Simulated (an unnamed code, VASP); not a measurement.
**One calculation of PbSe, two programs**

File POSCAR:

```
PbSe
1.0
    0.0000000000      3.1594520493      3.1594520493
    3.1594520493      0.0000000000      3.1594520493
    3.1594520493      3.1594520493      0.0000000000
Pb Se
1 1
Direct
    0.5000000000      0.5000000000      0.5000000000
    0.0000000000      0.0000000000      0.0000000000
```

The input INCAR.step1:

```
SYSTEM = PbSe
PREC = Accurate ; ENCUT = 520
ISMEAR = 0 ; SIGMA = 0.05
LREAL = .FALSE. ; LASPH = .TRUE.
NELM = 80 ; NBANDS = 17
GGA = PE ; ALGO = Normal
EDIFF = 1E-4 ; LWAVE = .TRUE.
LCHARG = .FALSE.
```

File INCAR.step2:

```
SYSTEM = PbSe
PREC = Accurate ; ENCUT = 520
EDIFF = 1E-6 ; ISMEAR = 0
SIGMA = 0.05 ; LREAL = .FALSE.
LASPH = .TRUE. ; NELM = 80
ALGO = Normal ; ISIF = 2
LWAVE = .FALSE. ; LCHARG = .FALSE.
METAGGA = R2SCAN ; LMIXTAU = .TRUE.
NBANDS = 17 ; ISTART = 1
```

File KPOINTS:

```
Automatic mesh
0
G
  10 10 10
  0 0 0
```

Input for the unnamed code:

```yaml
crystal:
  lattice:
    - [0.0, 3.1594520592, 3.1594520592]
    - [3.1594520592, 0.0, 3.1594520592]
    - [3.1594520592, 3.1594520592, 0.0]
  atoms:
    - { symbol: Pb, position: [0.5, 0.5, 0.5] }
    - { symbol: Se, position: [0.0, 0.0, 0.0] }
basis:
  ecutwfc: 500
  ecutrho_ratio: 4
kpoints:
  mp_grid: { grid: [10, 10, 10] }
hamiltonian:
  xc: r2scan
scf:
  occupations: { method: gaussian, width: 0.05 }
output:
  forces: true
  stress: true
  eigenvalues: true
```

Alike in both runs: task single point; functional r2SCAN; k mesh 10 × 10 × 10; occupations gaussian, width 0.05 eV; no spin polarisation.

|  | VASP | unnamed code |
| --- | --- | --- |
| version | VASP 6.6.1 | unnamed code |
| potentials or method | VASP PAW PBE potentials, release 64 (Pb_d, Se) | scalar-relativistic, plane waves, PAW |
| plane-wave cutoff (eV) | 520 | 500 |
| valence electrons in the cell | 20 | 30 |

|  | VASP | unnamed code | unnamed code less VASP |
| --- | --- | --- | --- |
| gap on the k mesh at the Fermi level (eV) | 0.86 | 0.86 | -0.005 |
| least direct gap on the mesh (eV) | 0.86 | 0.86 | -0.005 |
| pressure (GPa) | -3.0 | -3.0 | +0.01 |

VASP's potentials were made for PBE, not for r2SCAN. The functional is the same, so the differences come from potentials, cutoffs and numerics. VASP's potentials hold 20 valence electrons a cell and the unnamed code's 30, so a difference there can come from the potentials and not from the codes.

Spin-orbit coupling is off throughout.

Run times:

|  | unnamed code | VASP |
| --- | --- | --- |
| wall time | 5 s | not given |
| run on | 2 threads | 1 core |
| processor | Arm Neoverse V1 | Intel Xeon 6975P-C (Granite Rapids) |
| launch command | `dft run input.yaml --threads 2 --pin off --max-ram 2662MiB --backend cpu --events-out ev --progress --plain --runs-dir out` | `mpirun -np 1 vasp_std > vasp.out` |

Each run was timed once on a shared host, so it is rough. A time includes anything else that the run computed. The unnamed code was a development build.
